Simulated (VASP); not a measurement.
A run of VASP 6.6.1:

File INCAR:

```
SYSTEM = K3Zn4CdF12
PREC = Accurate ; ENCUT = 520
EDIFF = 1E-7 ; ISMEAR = -1
SIGMA = 0.05 ; LREAL = Auto
LASPH = .TRUE. ; NELM = 60
ALGO = Normal ; ISIF = 2
LWAVE = .FALSE. ; LCHARG = .TRUE.
GGA = PS ; LELF = .TRUE.
LVHAR = .TRUE. ; ISYM = 0
NBANDS = 197
```

The input KPOINTS:

```
Automatic mesh
0
Gamma
  1 1 1
  0.25 0.25 0.25
```

File POSCAR:

```
K3Zn4CdF12
1.0
    8.1045260000      0.0000000000      0.0000000000
    0.0000000000      8.1045260000      0.0000000000
    0.0000000000      0.0000000000      8.1045260000
K Cd Zn F
6 2 8 24
Direct
    0.9946930000      0.0042480000      0.9979580000
    0.9968200000      0.0045580000      0.4996740000
    0.9965480000      0.4906150000      0.0088500000
    0.5024450000      0.0066780000      0.9982370000
    0.5057590000      0.9972280000      0.4965150000
    0.4977810000      0.4937190000      0.0081750000
    0.0349960000      0.5359140000      0.5287410000
    0.5078260000      0.4940420000      0.5008430000
    0.2452070000      0.2517240000      0.2515300000
    0.2487140000      0.2535070000      0.7487100000
    0.2533550000      0.7482710000      0.2518770000
    0.2580200000      0.7567190000      0.7585980000
    0.7474960000      0.2465420000      0.2493910000
    0.7515420000      0.2502080000      0.7428620000
    0.7472880000      0.7429030000      0.2523030000
    0.7502820000      0.7480860000      0.7490550000
    0.2568010000      0.2371410000      0.9990490000
    0.1891320000      0.2965350000      0.4996810000
    0.2242240000      0.7701170000      0.0043750000
    0.2514370000      0.7321530000      0.5052260000
    0.7385590000      0.2655550000      0.9935390000
    0.7582920000      0.2211420000      0.4966230000
    0.7757460000      0.7299940000      0.9977550000
    0.7419220000      0.7724540000      0.5013780000
    0.9960900000      0.2479890000      0.2304240000
    0.0003780000      0.2283240000      0.7655270000
    0.0000800000      0.7081240000      0.2989420000
    0.0050840000      0.7623820000      0.7249080000
    0.4946720000      0.2264750000      0.2519090000
    0.4983130000      0.2553680000      0.7496260000
    0.4990160000      0.7662840000      0.2267780000
    0.5026400000      0.7420400000      0.7851050000
    0.2354310000      0.9984680000      0.2744400000
    0.2650140000      0.0036650000      0.7265870000
    0.2509790000      0.5002160000      0.2247830000
    0.2155390000      0.5053010000      0.7639880000
    0.7630890000      0.9920150000      0.2314970000
    0.7410930000      0.9974780000      0.7644310000
    0.7417950000      0.4952860000      0.2498460000
    0.8144100000      0.4994770000      0.7058710000
```

Potentials or basis: VASP PAW PBE potentials, release 64 (K_sv, Cd, Zn, F).

Launch:

```bash
$ cat potpaw_PBE.64/K_sv/POTCAR potpaw_PBE.64/Cd/POTCAR potpaw_PBE.64/Zn/POTCAR potpaw_PBE.64/F/POTCAR > POTCAR
$ mpirun -np 1 vasp_std > vasp.out
```

Hardware: 1 thread of Intel(R) Xeon(R) Platinum 8259CL CPU @ 2.50GHz (Skylake/Cascade Lake), with other jobs on the host.

Problem. How long does it take, and how much memory?

Solution. Wall time 22 min on 1 thread of Intel(R) Xeon(R) Platinum 8259CL CPU @ 2.50GHz (Skylake/Cascade Lake), on a shared host, peak memory 0.66 GiB. Counts: scf iterations 22, k points 4.
